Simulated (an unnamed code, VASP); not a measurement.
## Two plane-wave programs on SrLaMg6

INCAR

```
SYSTEM = SrLaMg6
PREC = Accurate
ENCUT = 520
EDIFF = 1E-6
ISMEAR = -1
SIGMA = 0.05
LREAL = .FALSE.
LASPH = .TRUE.
NELM = 80
ALGO = Fast
ISIF = 2
LWAVE = .FALSE.
LCHARG = .TRUE.
GGA = PE
LELF = .TRUE.
LVHAR = .TRUE.
NBANDS = 26
```

File KPOINTS:

```
regular mesh
0
G
  5 5 5
  0 0 0
```

File POSCAR:

```
SrLaMg6
1.0
    5.4637923751      0.0000000000      0.0000000000
    0.0000000000      3.7739980095      5.8765854307
    0.0000000000     -3.7739980095      5.8765854307
La Sr Mg
1 1 6
Direct
    0.5000000000      0.8452680000      0.8452680000
    0.5000000000      0.3379670000      0.3379670000
    0.0000000000      0.1455890000      0.1455890000
    0.0000000000      0.6564990000      0.6564990000
    0.0000000000      0.6789860000      0.1668880000
    0.0000000000      0.1668880000      0.6789860000
    0.5000000000      0.8293720000      0.3394360000
    0.5000000000      0.3394360000      0.8293720000
```

input.yaml

```yaml
crystal:
  lattice:
    - [5.4637923751, 0.0, 0.0]
    - [0.0, 3.7739980095, 5.8765854307]
    - [0.0, -3.7739980095, 5.8765854307]
  atoms:
    - { symbol: La, position: [0.5, 0.845268, 0.845268] }
    - { symbol: Sr, position: [0.5, 0.337967, 0.337967] }
    - { symbol: Mg, position: [0.0, 0.145589, 0.145589] }
    - { symbol: Mg, position: [0.0, 0.656499, 0.656499] }
    - { symbol: Mg, position: [0.0, 0.678986, 0.166888] }
    - { symbol: Mg, position: [0.0, 0.166888, 0.678986] }
    - { symbol: Mg, position: [0.5, 0.829372, 0.339436] }
    - { symbol: Mg, position: [0.5, 0.339436, 0.829372] }
hamiltonian:
  xc: pbe
  pseudopotentials: { kind: paw }
kpoints:
  mp_grid: { grid: [5, 5, 5] }
scf:
  occupations: { method: fermi_dirac, width: 0.05 }
output:
  forces: true
  stress: true
  eigenvalues: true
```

Alike in both runs: task single point; functional PBE; k mesh 5 × 5 × 5; occupations fermi-dirac, width 0.05 eV; no spin polarisation.

|  | VASP | unnamed code |
| --- | --- | --- |
| version | VASP 6.6.1 | unnamed code |
| potentials or method | VASP PAW PBE potentials, release 64 (La, Sr_sv, Mg) | unnamed-code PAW |
| plane-wave cutoff (eV) | 520 | 420 |
| valence electrons in the cell | 33 | 81 |

The unnamed code gave:

- gap on the k mesh at the Fermi level (eV): none
- pressure (GPa): -1.0
- traceless stress, the component that is largest in VASP (GPa): 0.23
- rms of the force components (eV/Å): 0.044

Q: Which values does VASP return?

A: gap on the k mesh at the Fermi level (eV): none; pressure (GPa): -1.0; traceless stress, the component that is largest in VASP (GPa): 0.26; rms of the force components (eV/Å): 0.044.

Atom by atom the forces differ by 0.001 eV/Å (rms over components). A gap of «none» marks a metal or a gap that the smearing closes. VASP's potentials hold 33 valence electrons a cell and the unnamed code's 81, so a difference there can come from the potentials and not from the codes.

Neither program's run includes spin-orbit coupling.

Time and hardware:

|  | VASP | unnamed code |
| --- | --- | --- |
| wall time | not given | 7.9 s |
| run on | 1 core | 4 threads |
| processor | Intel Xeon Platinum 8488C (Sapphire Rapids) | Arm Neoverse V1 |
| launch command | `mpirun -np 1 vasp_std > vasp.out` | `dft run input.yaml --threads 4 --pin off --max-ram 10240MiB --backend cpu --events-out ev --progress --plain --runs-dir out` |

Each run was timed once on a host shared with other jobs, which can slow it. A run may also have computed things that aren't shown. The unnamed code was a development build. These times show the scale of the cost.
